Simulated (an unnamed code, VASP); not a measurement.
# Ti in VASP and in the unnamed code

```xyz
10
Lattice="2.9385 0.0000 0.0000 0.0000 4.6506 0.0000 0.0000 0.0000 26.0274" Properties=species:S:1:pos:R:3 pbc="T T T"
Ti    0.0000    3.4880    7.5000
Ti    1.4692    1.1627    8.3483
Ti    1.4692    3.4880   10.0448
Ti    0.0000    1.1627   10.8930
Ti    0.0000    3.4880   12.5896
Ti    1.4692    1.1627   13.4378
Ti    1.4692    3.4880   15.1343
Ti    0.0000    1.1627   15.9826
Ti    0.0000    3.4880   17.6791
Ti    1.4692    1.1627   18.5274
```

Alike in both runs: task single point; functional PBE; k mesh 12 × 8 × 1; occupations gaussian, width 0.1 eV; no spin polarisation.

|  | VASP | unnamed code |
| --- | --- | --- |
| version | VASP 6.6.1 | unnamed code |
| potentials or method | VASP PAW PBE potentials, release 64 (Ti_sv) | scalar-relativistic, plane waves, PAW |
| plane-wave cutoff (eV) | 520 | 420 |
| valence electrons in the cell | 120 | 120 |

|  | VASP | unnamed code | unnamed code less VASP |
| --- | --- | --- | --- |
| gap on the k mesh at the Fermi level (eV) | none | none | - |
| rms of the force components (eV/Å) | 0.104 | 0.100 | -0.0036 |
| work function, face that differs most (eV) | 3.78 | 3.78 | 0.000 |

Atom by atom the forces differ by 0.004 eV/Å (rms over components). A gap of «none» marks a metal or a gap that the smearing closes. The functional is the same, so the differences come from potentials, cutoffs and numerics. The unnamed code's warnings: xc potential rough in thin density.

Run times:

|  | VASP | unnamed code |
| --- | --- | --- |
| wall time | not given | 72 s |
| run on | 1 core | 1 thread |
| processor | Intel Xeon 8259CL | Intel Xeon 6975P-C (Granite Rapids) |
| launch command | `mpirun -np 1 vasp_std > vasp.out` | `dft run input.yaml --threads 1 --pin off --max-ram 2560MiB --backend cpu --events-out ev --progress --plain --runs-dir out` |

Each run was timed once on a host shared with other jobs, which can slow it. A run may also have computed things that aren't shown. The unnamed code was a development build. These times show the scale of the cost.
